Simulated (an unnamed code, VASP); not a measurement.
**YN: VASP beside the unnamed code**

```xyz
2
Lattice="0.0000 2.4712 2.4712 2.4712 0.0000 2.4712 2.4712 2.4712 0.0000" Properties=species:S:1:pos:R:3 pbc="T T T"
Y     0.0000    0.0000    0.0000
N     2.4712    2.4712    2.4712
```

Alike in both runs: task single point; functional r2SCAN; k mesh 12 × 12 × 12; no spin polarisation.

|  | VASP | unnamed code |
| --- | --- | --- |
| version | VASP 6.6.1 | unnamed code |
| potentials or method | VASP PAW PBE potentials, release 64 (Y_sv, N), cutoff 660 eV | PAW plane waves |
| occupations | fermi-dirac, width 0.1 eV | fermi-dirac |
| valence electrons in the cell | 16 | 16 |

The unnamed code gave:

* pressure (GPa): -4.6

Estimate VASP's values.

pressure (GPa): -4.5.

VASP's potentials were made for PBE, not for r2SCAN.
